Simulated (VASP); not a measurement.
A run of VASP 6.6.1:

File INCAR:

```
  PREC = Accurate
  ENCUT = 520
  EDIFF = 1E-6
  ISMEAR = -5
  SIGMA = 0.1
  LREAL = F
  LASPH = T
  NELM = 200
  ALGO = Normal
  ISIF = 2
  LWAVE = F
  LCHARG = F
  ISPIN = 2
  MAGMOM = -0.06 1.68 0.23 0.24 0.26 0.24
  LORBIT = 11
  LMAXMIX = 4
  LDAU = T
  LDAUTYPE = 1
  LDAUL = -1 2 -1
  LDAUU = 0 2.7 0
  LDAUJ = 0 0.5 0
  LDAUPRINT = 1
  GGA = PE
  NELECT = 46.0
  NBANDS = 35
  GGA_COMPAT = F
```

File KPOINTS:

```
regular mesh
0
Gamma
  5 5 4
```

File POSCAR:

```
NiPdO4
1.0
   -2.6063600000      0.0052860000      2.6249360000
    2.5880520000      0.0055570000      2.6066270000
    0.0002710000      5.2209520000      0.0108440000
Pd Ni O
1 1 4
Direct
    0.0045400000      0.9785920000      0.0038130000
    0.5083410000      0.5003710000      0.5012060000
    0.9900690000      0.4821580000      0.2477410000
    0.4887270000      0.9768070000      0.7422050000
    0.0064210000      0.5048750000      0.7401140000
    0.5173120000      0.0012260000      0.2676060000
```

Potentials or basis: VASP PAW PBE potentials, release 64 (Pd, Ni, O).

The run is started by

```sh
$ cat potpaw_PBE.64/Pd/POTCAR potpaw_PBE.64/Ni/POTCAR potpaw_PBE.64/O/POTCAR > POTCAR
$ mpirun -np 1 vasp_std > vasp.out
```

Hardware: 1 thread of Oxide Virtual Turin-like Processor, on a shared host.

**Question.** How long does it take, and how much memory?

**Answer.** Run time: 9.9 min on 1 thread of Oxide Virtual Turin-like Processor, with other jobs on the host, peak memory 0.3 GiB. Counts: scf iterations 27, k points 51.
